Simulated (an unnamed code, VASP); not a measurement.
## Two plane-wave programs on AlNi

POSCAR

```
AlNi
1.0
    1.9386940000     -1.9531901500      0.0000000000
    1.9386940000      1.9531901500      0.0000000000
    0.0000000000      0.0000000000      3.0994300413
Al Ni
1 1
Direct
    0.5000000000      0.5000000000      0.5000000000
    0.0000000000      0.0000000000      0.0000000000
```

The input INCAR.step1:

```
SYSTEM = AlNi
  ALGO = Normal
  EDIFF = 1E-5
  ENCUT = 660
  GGA = PE
  GGA_COMPAT = .FALSE.
  ISMEAR = 0
  LASPH = .TRUE.
  LCHARG = .FALSE.
  LREAL = .FALSE.
  LWAVE = .TRUE.
  NBANDS = 14
  NELM = 120
  PREC = Accurate
  SIGMA = 0.1
```

Contents of INCAR.step2:

```
SYSTEM = AlNi
  ALGO = Normal
  EDIFF = 1E-6
  ENCUT = 660
  GGA_COMPAT = .FALSE.
  ISIF = 2
  ISMEAR = 0
  ISTART = 1
  LASPH = .TRUE.
  LCHARG = .TRUE.
  LELF = .TRUE.
  LMIXTAU = .TRUE.
  LREAL = .FALSE.
  LVHAR = .TRUE.
  LWAVE = .FALSE.
  METAGGA = R2SCAN
  NBANDS = 14
  NELM = 120
  PREC = Accurate
  SIGMA = 0.1
```

The input KPOINTS:

```
k-points
0
G
  16 16 14
  0 0 0
```

Input for the unnamed code:

```yaml
crystal:
  lattice:
    - [1.938694, -1.95319015, 0.0]
    - [1.938694, 1.95319015, 0.0]
    - [0.0, 0.0, 3.0994300413]
  atoms:
    - { symbol: Al, position: [0.5, 0.5, 0.5] }
    - { symbol: Ni, position: [0.0, 0.0, 0.0] }
basis:
  ecutwfc: 500
kpoints:
  mp_grid: { grid: [16, 16, 14] }
hamiltonian:
  xc: r2scan
scf:
  occupations: { method: gaussian, width: 0.1 }
  max_iter: 78
output:
  forces: true
  stress: true
  eigenvalues: true
```

Change from the starting cell: input fault: two atoms' positions swapped.

Alike in both runs: task single point; functional r2SCAN; k mesh 16 × 16 × 14; occupations gaussian, width 0.1 eV; no spin polarisation.

```csv
,VASP,unnamed code
version,VASP 6.6.1,unnamed code
potentials or method,"VASP PAW PBE potentials, release 64 (Al, Ni)","scalar-relativistic, plane waves, PAW"
plane-wave cutoff (eV),660,500
valence electrons in the cell,13,21
```

```tsv
	VASP	unnamed code	unnamed code less VASP
gap on the k mesh at the Fermi level (eV)	none	none	-
pressure (GPa)	0.3	0.6	+0.25
traceless stress, the component that is largest in VASP (GPa)	-4.79	-4.63	+0.163
```

VASP's potentials were made for PBE, not for r2SCAN. A gap of «none» marks a metal or a gap that the smearing closes. VASP's potentials hold 13 valence electrons a cell and the unnamed code's 21, so a difference there can come from the potentials and not from the codes.

Run times:

- unnamed code: 75 s of wall time on 1 thread of an Intel Xeon at 2.5 GHz (Skylake/Cascade Lake), started by `dft run input.yaml --threads 1 --pin off --max-ram 2560MiB --backend cpu --events-out ev --progress --plain --runs-dir out`.

Each time is that of a single run on a host shared with other jobs, which can slow it. A time includes anything else that the run computed. The unnamed code was a development build.
